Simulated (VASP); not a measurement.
Runs of VASP 6.6.1 on Si. The structure is that of space group Fd-3m (No. 227), or close to it. The cells are those of the table. 

```tsv
task	cell	k mesh	smearing	gap on the mesh (eV)	pressure (GPa)
single point	a = 3.868 Å, angles 60.0°, 2 atoms	10 × 10 × 10	gaussian 0.02 eV	(a)	-0.1
single point	a = 3.868 Å, angles 60.0°, 2 atoms	12 × 12 × 12	gaussian 0.01 eV	0.61	-0.1
relaxation of cell and atoms	relaxed from a = 3.868 Å, angles 60.0°, 2 atoms	12 × 12 × 12	gaussian 0.01 eV	0.61	0.0
single point	a = 3.868 Å, angles 60.0°, 2 atoms	8 × 8 × 8	gaussian 0.02 eV	0.65	-0.1
single point	a = 3.906 Å, angles 60.0°, 2 atoms	10 × 10 × 10	gaussian 0.02 eV	0.67	-2.5
```

Alike in all rows: level PBE; potentials or basis VASP PAW PBE potentials, release 64 (Si); no spin polarisation; cutoff (eV) 500.

**Question.** Fill in the values left out.

**Answer.** (a) 0.62.

A k mesh can miss the band edges.

Wall-clock times with 2 atoms in the input: PBE single point (4 runs), 6.5 to 17 s each; PBE cell relaxation, 66 s. They ran on one MPI rank of Intel Xeon 8481C. Each time covers all that its run computed. The hosts were shared, so the times are rough.
